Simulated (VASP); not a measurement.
# PbO (F-43m) in VASP: single point with PBEsol

Aim: the single point of PbO with PBEsol.

Program: VASP 6.6.1. These are calculated values, not measurements. Logs are shortened: lines on timing, memory, paths and dates and some standing lists are left out, and cuts for length are marked.

## (1) The cell of the first run

The structure is cubic, space group F-43m (No. 216). Conventional cell: a = 5.640 Å, b = 5.640 Å, c = 5.640 Å, α = 90.00°, β = 90.00°, γ = 90.00°. Within 3.2 Å of Pb (site symmetry -43m) lie 4 O at 2.44 Å. Within 3.2 Å of O (site symmetry -43m) lie 4 Pb at 2.44 Å.

## (2) Single point, PBEsol

INCAR

```
SYSTEM = PbO
PREC = Accurate
ENCUT = 600
EDIFF = 1E-6
ISMEAR = 0
SIGMA = 0.05
LREAL = .FALSE.
LASPH = .TRUE.
NELM = 120
ALGO = Normal
ISIF = 2
LWAVE = .FALSE.
LCHARG = .FALSE.
GGA = PS
NBANDS = 17
GGA_COMPAT = .FALSE.
```

KPOINTS

```
regular mesh
0
G
  10 10 10
  0 0 0
```

POSCAR

```
PbO
1.0
    0.0000000000      2.8202121344      2.8202121344
    2.8202121344      0.0000000000      2.8202121344
    2.8202121344      2.8202121344      0.0000000000
Pb O
1 1
Direct
    0.0000000000      0.0000000000      0.0000000000
    0.2500000000      0.2500000000      0.2500000000
```

Potentials or basis: VASP PAW PBE potentials, release 64 (Pb_d, O).

Launch:

```
$ cat potpaw_PBE.64/Pb_d/POTCAR potpaw_PBE.64/O/POTCAR > POTCAR
$ mpirun -np 1 vasp_std > vasp.out
```

OUTCAR:

```text
SYSTEM = PbO
   PREC = Accurate
   ENCUT = 600
   EDIFF = 1E-6
   ISMEAR = 0
   LREAL = .FALSE.
   LASPH = .TRUE.
   NELM = 120
   ISIF = 2
   GGA = PS

 ion  position               nearest neighbor table
   1  0.000  0.000  0.000-   2 2.44   2 2.44   2 2.44   2 2.44
   2  0.250  0.250  0.250-   1 2.44   1 2.44   1 2.44   1 2.44

  LATTYP: Found a face centered cubic cell.
 ALAT       =     5.6404242688

  Lattice vectors:

 A1 = (   0.0000000000,   2.8202121344,   2.8202121344)
 A2 = (   2.8202121344,   0.0000000000,   2.8202121344)
 A3 = (   2.8202121344,   2.8202121344,   0.0000000000)

Analysis of symmetry for initial positions (statically):
=====================================================================
 Subroutine PRICEL returns:
 Original cell was already a primitive cell.

 Routine SETGRP: Setting up the symmetry group for a
 face centered cubic supercell.

 Subroutine GETGRP returns: Found 24 space group operations
 (whereof 24 operations were pure point group operations)
 out of a pool of 48 trial point group operations.

The static configuration has the point symmetry T_d .

Analysis of symmetry for dynamics (positions and initial velocities):
=====================================================================
 Subroutine PRICEL returns:
 Original cell was already a primitive cell.

 Routine SETGRP: Setting up the symmetry group for a
 face centered cubic supercell.

 Subroutine GETGRP returns: Found 24 space group operations
 (whereof 24 operations were pure point group operations)
 out of a pool of 48 trial point group operations.

The dynamic configuration has the point symmetry T_d .

 Subroutine INISYM returns: Found 24 space group operations
 (whereof 24 operations are pure point group operations),
 and found     1 'primitive' translations

----------------------------------------------------------------------------------------

                                     Primitive cell

  volume of cell :      44.8617

  direct lattice vectors                    reciprocal lattice vectors
     0.000000000  2.820212134  2.820212134    -0.177291628  0.177291628  0.177291628
     2.820212134  0.000000000  2.820212134     0.177291628 -0.177291628  0.177291628
     2.820212134  2.820212134  0.000000000     0.177291628  0.177291628 -0.177291628

  length of vectors
     3.988382249  3.988382249  3.988382249     0.307078107  0.307078107  0.307078107

  position of ions in fractional coordinates (direct lattice)
     0.000000000  0.000000000  0.000000000
     0.250000000  0.250000000  0.250000000

  ion indices of the primitive-cell ions
   primitive index   ion index
                 1           1
                 2           2

----------------------------------------------------------------------------------------

 KPOINTS: regular mesh

Automatic generation of k-mesh.
 Grid dimensions read from file:
 generate k-points for:   10   10   10

 Generating k-lattice:

  Cartesian coordinates                     Fractional coordinates (reciprocal lattice)
    -0.017729163  0.017729163  0.017729163     0.100000000  0.000000000  0.000000000
     0.017729163 -0.017729163  0.017729163     0.000000000  0.100000000  0.000000000
     0.017729163  0.017729163 -0.017729163     0.000000000  0.000000000  0.100000000

  Length of vectors
     0.030707811  0.030707811  0.030707811

  Shift w.r.t. Gamma in fractional coordinates (k-lattice)
     0.000000000  0.000000000  0.000000000

 Subroutine IBZKPT returns following result:
 ===========================================

 Found     47 irreducible k-points:

 Following reciprocal coordinates:
            Coordinates               Weight
  0.000000  0.000000  0.000000      1.000000
  0.100000  0.000000  0.000000      8.000000
  0.200000  0.000000  0.000000      8.000000
  0.300000  0.000000  0.000000      8.000000
  0.400000  0.000000  0.000000      8.000000
  0.500000  0.000000  0.000000      4.000000
[... 16 lines left out ...]
  0.300000  0.300000  0.000000      6.000000
  0.400000  0.300000  0.000000     24.000000
 [... further k-points ...]
   k-points           NKPTS =     47   k-points in BZ     NKDIM =     47   number of bands    NBANDS=     17
   number of dos      NEDOS =    301   number of ions     NIONS =      2
   total plane-waves  NPLWV =  32768
   dimension x,y,z NGX =    32 NGY =   32 NGZ =   32
   dimension x,y,z NGXF=    64 NGYF=   64 NGZF=   64
   ions per type =               1   1
   NGX,Y,Z   is equivalent  to a cutoff of  13.34, 13.34, 13.34 a.u.
   NGXF,Y,Z  is equivalent  to a cutoff of  26.68, 26.68, 26.68 a.u.
 SYSTEM =  PbO
   PREC   = accura    normal or accurate (medium, high low for compatibility)
   ISTART =      0    job   : 0-new  1-cont  2-samecut
   ICHARG =      2    charge: 1-file 2-atom 10-const
   ISPIN  =      1    spin polarized calculation?
   LNONCOLLINEAR =      F non collinear calculations
   LSORBIT =      F    spin-orbit coupling
   LASPH  =      T    aspherical Exc in radial PAW
   ENCUT  =  600.0 eV  44.10 Ry    6.64 a.u.   7.97  7.97  7.97*2*pi/ulx,y,z
   NELM   =    120;   NELMIN=  2; NELMDL= -5     # of ELM steps
   EDIFF  = 0.1E-05   stopping-criterion for ELM
   LREAL  =      F    real-space projection
   EDIFFG = 0.1E-04   stopping-criterion for IOM
   NSW    =      0    number of steps for IOM
   IBRION =     -1    ionic relax: 0-MD 1-quasi-New 2-CG
   NFREE  =      0    steps in history (QN), initial steepest desc. (CG)
   ISIF   =      2    stress and relaxation
   ISYM   =      2    0-nonsym 1-usesym 2-fastsym
   POTIM  = 0.5000    time-step for ionic-motion
   TEBEG  =    0.0;   TEEND  =   0.0 temperature during run
   PSTRESS=    0.0 pullay stress
   NELECT =      20.0000    total number of electrons
   NUPDOWN=      -1.0000    fix difference up-down
   EMIN   =  10.00;   EMAX   =-10.00  energy-range for DOS
   EFERMI =   0.00;   METHOD = LEGACY
   ISMEAR =     0;   SIGMA  =   0.05  broadening in eV -4-tet -1-fermi 0-gaus
   EFERMI_NEDOS =   21; number of points for ismear=-14 and -15
   IALGO  =     38    algorithm
   IMIX   =      4    mixing-type and parameters
     AMIX     =   0.40;   BMIX     =  1.00
     AMIX_MAG =   1.60;   BMIX_MAG =  1.00
  volume/ion in A,a.u.               =      22.43       151.37
  Fermi-wavevector in a.u.,A,eV,Ry     =   1.250623  2.363335 21.280297  1.564058
  Thomas-Fermi vector in A             =   2.384609
   LORBIT       =      0    0 simple, 1 ext, 2 COOP (PROOUT), +10 PAW based schemes
   GGA     = PS    functional components
   LHFCALC =     F    Hartree Fock is set to
   AEXX    =    0.0000 exact exchange contribution
   IVDW    =     0    specifies the selected vdW correction
   LEPSILON=     F    determine dielectric tensor
   LRPA    =     F    only Hartree local field effects (RPA)
 non-spin polarized calculation
 Gauss-broadening in eV      SIGMA  =   0.05
  energy-cutoff  :      600.00
  volume of cell :       44.86
 maximum number of plane-waves:      1524
   NGX = 15   NGY = 15   NGZ = 15

 number of electron      20.0000003 magnetization

 Free energy of the ion-electron system (eV)
  ---------------------------------------------------
  ext. energy  EPLUGINS =         0.00000000
  ---------------------------------------------------
  free energy    TOTEN  =       -10.95154061 eV

  energy without entropy =      -10.95154061  energy(sigma->0) =      -10.95154061

 E-fermi :   4.4551     XC(G=0):  -9.4677

 val. band max:        4.2476323998   @ k =  -0.3000   0.5000   0.2000
 cond. band min:       4.6770250166   @ k =   0.5000   0.5000   0.0000
 fundamental gap:      0.4293926168
 Fermi energy:         4.4550638182

 k-point     1 :       0.0000    0.0000    0.0000
  band No.  band energies     occupation
      1     -13.1687      2.00000
      2     -12.0185      2.00000
      3     -12.0185      2.00000
      4     -12.0185      2.00000
      5     -11.9251      2.00000
      6     -11.9251      2.00000
[... 9 lines left out ...]
     16      16.2322      0.00000
     17      16.2322      0.00000

 k-point     2 :       0.1000    0.0000    0.0000
  band No.  band energies     occupation
      1     -13.1858      2.00000
      2     -12.0127      2.00000
      3     -12.0127      2.00000
      4     -11.9550      2.00000
      5     -11.9251      2.00000
      6     -11.9251      2.00000
[... 9 lines left out ...]
     16      15.9637      0.00000
     17      15.9637      0.00000

 k-point     3 :       0.2000    0.0000    0.0000
  band No.  band energies     occupation
      1     -13.2284      2.00000
      2     -12.0004      2.00000
      3     -12.0004      2.00000
      4     -11.9219      2.00000
      5     -11.9219      2.00000
      6     -11.7842      2.00000
[... 9 lines left out ...]
     16      15.6345      0.00000
     17      15.9971      0.00000

 k-point     4 :       0.3000    0.0000    0.0000
  band No.  band energies     occupation
      1     -13.2781      2.00000
      2     -11.9927      2.00000
      3     -11.9927      2.00000
      4     -11.9101      2.00000
      5     -11.9101      2.00000
      6     -11.5611      2.00000
[... 9 lines left out ...]
     16      15.6030      0.00000
     17      16.9725      0.00000
[... 343 lines left out ...]
      1     -13.2898      2.00000
      2     -11.9868      2.00000
      3     -11.9744      2.00000
      4     -11.9306      2.00000
      5     -11.9083      2.00000
      6     -11.4845      2.00000
[... 9 lines left out ...]
     16      15.5635      0.00000
     17      18.0712      0.00000

 k-point    23 :       0.3000    0.3000    0.0000
  band No.  band energies     occupation
      1     -13.3060      2.00000
      2     -11.9650      2.00000
      3     -11.9365      2.00000
      4     -11.9365      2.00000
      5     -11.8981      2.00000
      6     -11.4687      2.00000
[... 9 lines left out ...]
     16      19.1363      0.00000
     17      19.4512      0.00000

 k-point    24 :       0.4000    0.3000    0.0000
  band No.  band energies     occupation
      1     -13.3326      2.00000
      2     -11.9719      2.00000
      3     -11.9265      2.00000
      4     -11.9254      2.00000
      5     -11.8897      2.00000
      6     -11.3204      2.00000
[... 9 lines left out ...]
     16      18.7121      0.00000
     17      19.1537      0.00000

 [... further k-points ...]

------------------------ aborting loop because EDIFF is reached ----------------------------------------

  FORCE on cell =-STRESS in cart. coord.  units (eV):
  Direction    XX          YY          ZZ          XY          YZ          ZX
  --------------------------------------------------------------------------------------
  -------------------------------------------------------------------------------------
  Total       -0.6632139     -0.6632139     -0.6632139     -0.0000000     -0.0000000     -0.0000000
  in kB      -23.6858436    -23.6858436    -23.6858436     -0.0000000     -0.0000000     -0.0000000
  external PRESSURE =     -23.6858436 kB  Pullay stress =       0.0000000 kB

 VOLUME and BASIS-vectors are now :
 -----------------------------------------------------------------------------
  energy-cutoff  :      600.00
  volume of cell :       44.86
      direct lattice vectors                 reciprocal lattice vectors
     0.000000000  2.820212134  2.820212134    -0.177291628  0.177291628  0.177291628
     2.820212134  0.000000000  2.820212134     0.177291628 -0.177291628  0.177291628
     2.820212134  2.820212134  0.000000000     0.177291628  0.177291628 -0.177291628

 POSITION                                       TOTAL-FORCE (eV/Angst)
 -----------------------------------------------------------------------------------
      0.00000      0.00000      0.00000         0.000000     -0.000000      0.000000
      1.41011      1.41011      1.41011        -0.000000      0.000000     -0.000000
 -----------------------------------------------------------------------------------
    total drift:                                0.000000      0.000000      0.000000

  FREE ENERGIE OF THE ION-ELECTRON SYSTEM (eV)
  ---------------------------------------------------
  free  energy   TOTEN  =       -10.9515406089 eV

  energy  without entropy=      -10.9515406089  energy(sigma->0) =      -10.95154061
```

Wall time 26 s (1 thread of Intel Xeon 8481C, shared host); peak memory 0.2 GiB.

Results:

* Free energy: -10.9515 eV
* Pressure: -2.4 GPa
* Band gap on the k mesh: 0.43 eV (least direct gap 0.60 eV)

Caveat: the PAW data sets were made with another functional, which shifts forces and pressure a little; spin-orbit coupling is left out, which moves the levels of the heavy elements. A k mesh can miss the band edges.
